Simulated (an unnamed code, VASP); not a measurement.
# CsCu2 in VASP and in the unnamed code

```
Cs Cu
1.0
     0.00000    4.01809    4.01809
     4.01809    0.00000    4.01809
     4.01809    4.01809    0.00000
Cs Cu
1 2
Direct
  0.00000 0.00000 0.00000
  0.25000 0.25000 0.25000
  0.75000 0.75000 0.75000
```

Alike in both runs: task relaxation of cell and atoms; functional PBE; k mesh 10 × 10 × 10; occupations gaussian, width 0.1 eV; no spin polarisation.

|  | VASP | unnamed code |
| --- | --- | --- |
| version | VASP 6.6.1 | unnamed code |
| potentials or method | VASP PAW PBE potentials, release 64 (Cs_sv, Cu) | scalar-relativistic, plane waves, PAW |
| plane-wave cutoff (eV) | 600 | 420 |
| valence electrons in the cell | 31 | 47 |

The unnamed code gave:

| Property | Result |
| --- | --- |
| gap on the k mesh at the Fermi level, each at its own relaxed structure (eV) | none |
| relaxed volume (Å³/atom) | 44.52 |
| relaxed length of the cell vector where the two differ most in proportion (Å) | 5.737 |

Q: Which values does VASP return?

A: gap on the k mesh at the Fermi level, each at its own relaxed structure (eV): none; relaxed volume (Å³/atom): 44.84; relaxed length of the cell vector where the two differ most in proportion (Å): 5.751.

A gap of «none» marks a metal or a gap that the smearing closes. VASP's potentials hold 31 valence electrons a cell and the unnamed code's 47, so a difference there can come from the potentials and not from the codes.

Neither program's run includes spin-orbit coupling.

Cost of the runs:

|  | VASP | unnamed code |
| --- | --- | --- |
| wall time | not given | 39 s |
| run on | 1 core | 1 thread |
| processor | Intel Xeon 8259CL | Arm Neoverse V2 |
| launch command | `mpirun -np 1 vasp_std > vasp.out` | `dft run input.yaml --threads 1 --pin off --max-ram 2560MiB --backend cpu --events-out ev --progress --plain --runs-dir out` |

Each run was timed once on a host shared with other jobs, which can slow it. The unnamed code's time covers its whole relaxation, of 4 steps. The unnamed code was a development build. These times show the scale of the cost.
